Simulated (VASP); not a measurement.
Set up this calculation in VASP 6.6.1, as the native input.

```yaml
Task: single point
Functional: PBE
Potentials_or_basis: VASP PAW PBE potentials, release 64 (Al, B, N)
Cutoff: 520 eV
k_mesh: 4 × 4 × 6
Occupations: gaussian, width 0.1 eV
Spin: collinear spin, ferromagnetic start
Starting_moments: "[0.0, 0.0, 0.0, 0.0, 0.0, 1.0] μB"
Dipole_correction: no
Further_INCAR_settings: ALGO = Normal; EDIFF = 1e-06; NBANDS = 23
```

The structure of Al3B2N lies in POSCAR:

```
Al3B2N
1.0
    3.4502733449     -3.5691082023      0.0000000000
    3.4502733449      3.5691082023      0.0000000000
    0.0000000000      0.0000000000      3.0840600163
Al B N
3 2 1
Direct
    0.0000000000      0.0000000000      0.0000000000
    0.5000000000      0.0000000000      0.5000000000
    0.0000000000      0.5000000000      0.5000000000
    0.3100407104      0.6899592896      0.0000000000
    0.6899592896      0.3100407104      0.0000000000
    0.5000000000      0.5000000000      0.0000000000
```

The cell was generated, and may not be a known phase.

The input as run:

INCAR

```
PREC = Accurate ; ENCUT = 520
EDIFF = 1E-6 ; ISMEAR = 0
SIGMA = 0.1 ; LREAL = F
LASPH = T ; NELM = 150
ALGO = Normal ; ISIF = 2
LWAVE = F ; LCHARG = T
ISPIN = 2 ; MAGMOM = 0 0 0 0 0 1
LORBIT = 11 ; GGA = PE
LELF = T ; LVHAR = T
NBANDS = 23
```

KPOINTS

```
regular mesh
0
Gamma
  4 4 6
```

Potentials or basis: VASP PAW PBE potentials, release 64 (Al, B, N).

Launch:

```sh
$ cat potpaw_PBE.64/Al/POTCAR potpaw_PBE.64/B/POTCAR potpaw_PBE.64/N/POTCAR > POTCAR
$ mpirun -np 1 vasp_std > vasp.out
```

It gave:

The pressure is -0.1 GPa. The largest force is 0.010 eV/Å and the band gap on the k mesh is zero (filled and empty bands overlap). The net moment is 0.00 μB per cell. The valence electrons inside the program's atomic spheres are Al 0.73, 0.74 (each value once); B 2.04; N 3.89.

Run time: 50 s on 1 thread of AMD EPYC 9R45 96-Core Processor (Zen 5), on a shared host, peak memory 0.22 GiB.
